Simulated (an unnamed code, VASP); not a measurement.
# Two plane-wave programs on PbS

Contents of INCAR:

```
PREC = Accurate
ENCUT = 600
EDIFF = 1E-6
ISMEAR = -1
SIGMA = 0.05
LREAL = False
LASPH = True
NELM = 60
ALGO = Normal
ISIF = 3
LWAVE = False
LCHARG = False
GGA = PE
ALDAC = 0.0
AGGAC = 0.0
IBRION = 2
NSW = 60
EDIFFG = -0.01
```

KPOINTS

```
Automatic mesh
0
Gamma
  7 7 6
```

File POSCAR:

```
PbS
1.0
    2.0799526950     -5.9912968650      0.0000000000
    2.0799526950      5.9912968650      0.0000000000
    0.0000000000      0.0000000000      4.2793209400
Pb S
2 2
Direct
    0.1305633500      0.8694366500      0.2500000000
    0.8694366500      0.1305633500      0.7500000000
    0.3547970900      0.6452029100      0.2500000000
    0.6452029100      0.3547970900      0.7500000000
```

Contents of input.yaml:

```yaml
crystal:
  lattice:
    - [2.079952695, -5.991296865, 0.0]
    - [2.079952695, 5.991296865, 0.0]
    - [0.0, 0.0, 4.27932094]
  atoms:
    - { symbol: Pb, position: [0.13056335, 0.86943665, 0.25] }
    - { symbol: Pb, position: [0.86943665, 0.13056335, 0.75] }
    - { symbol: S, position: [0.35479709, 0.64520291, 0.25] }
    - { symbol: S, position: [0.64520291, 0.35479709, 0.75] }
hamiltonian:
  xc: { exchange: pbe, correlation: none }
  pseudopotentials: { kind: paw }
kpoints:
  mp_grid: { grid: [7, 7, 6] }
scf:
  occupations: { method: fermi_dirac, width: 0.05 }
output:
  forces: true
  stress: true
relax:
  f_tol: 0.01
  max_steps: 40
  cell: { stress_tol: 0.05 }
```

Alike in both runs: task relaxation of cell and atoms; functional PBE exchange alone; k mesh 7 × 7 × 6; occupations fermi-dirac, width 0.05 eV; no spin polarisation.

|  | VASP | unnamed code |
| --- | --- | --- |
| version | VASP 6.6.1 | unnamed code |
| potentials or method | VASP PAW PBE potentials, release 64 (Pb_d, S) | unnamed-code PAW |
| plane-wave cutoff (eV) | 600 | 420 |
| valence electrons in the cell | 40 | 40 |

VASP gave:

* relaxed volume (Å³/atom): 40.69
* relaxed length of the cell vector where the two differ most in proportion (Å): 8.261

**Question.** Which values does the unnamed code return?

**Answer.** Relaxed volume (Å³/atom): 44.60; relaxed length of the cell vector where the two differ most in proportion (Å): 8.996.

VASP's potentials were made for PBE, not for PBE exchange alone. One of these differences is far larger than is usual between the two programs; its cause wasn't traced.

Neither program's run includes spin-orbit coupling. Noted on VASP's run: the volume moved by over 15 %. Noted on the unnamed code's run: the volume moved by over 15 %; odd divisions of the mesh miss points on the zone boundary, where band edges often lie, so the gap on the mesh can be too wide; the plane-wave basis is chosen anew once the cell has moved, so the energies of steps on either side of that aren't comparable.

Time and hardware:

- unnamed code: 116 s of wall time on 2 threads of an Arm Neoverse V1, started by `dft run input.yaml --threads 2 --pin off --max-ram 5120MiB --backend cpu --events-out ev --progress --plain --runs-dir out`.

Each time is that of a single run on a host shared with other jobs, which can slow it. The unnamed code's time covers its whole relaxation, of 21 steps. The unnamed code was a development build.
